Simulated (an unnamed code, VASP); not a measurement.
**Two plane-wave programs on Nb2PdSe5**

```xyz
8
Lattice="-2.6527 3.1536 5.3225 2.6527 -3.1536 5.3225 2.6527 3.1536 -5.3225" Properties=species:S:1:pos:R:3 pbc="T T T"
Nb    0.0000    0.0000    0.0000
Nb    0.0000    3.1536    0.0000
Pd    0.0000    0.0000    5.3225
Se    2.6527    1.5631    3.3007
Se    2.6527    1.5631   -3.3007
Se    0.0000    1.5906    2.0218
Se    0.0000    1.5906    8.6232
Se    2.6527    0.0000    0.0000
```

Alike in both runs: functional PBE; k mesh 3 × 3 × 3; occupations gaussian, width 0.15 eV; no spin polarisation.

The unnamed code relaxed the structure, and its values are those at the end. VASP's run is a single point on that final structure, the one shown.

```csv
,VASP,unnamed code
version,VASP 6.6.1,unnamed code
potentials or method,"VASP PAW PBE potentials, release 64 (Nb_sv, Pd, Se)","scalar-relativistic, plane waves, PAW"
plane-wave cutoff (eV),520,420
valence electrons in the cell,66,124
```

```csv
,VASP,unnamed code,unnamed code less VASP
gap on the k mesh at the Fermi level (eV),none,none,-
pressure (GPa),0.2,0.2,+0.03
rms of the force components (eV/Å),0.014,0.013,-0.0006
```

A gap of «none» marks a metal or a gap that the smearing closes. VASP's potentials hold 66 valence electrons a cell and the unnamed code's 124, so a difference there can come from the potentials and not from the codes.

The k mesh is coarse, so the values compare programs but aren't converged.

Cost of the runs:

- unnamed code: 106 s of wall time on 1 thread of an Intel Xeon Platinum 8375C (Ice Lake), started by `dft run input.yaml --threads 1 --pin off --max-ram 2560MiB --backend cpu --events-out ev --progress --plain --runs-dir out`.

Each run was timed once on a shared host, so it is rough. The unnamed code's time covers its whole relaxation, of 13 steps. The unnamed code was a development build.
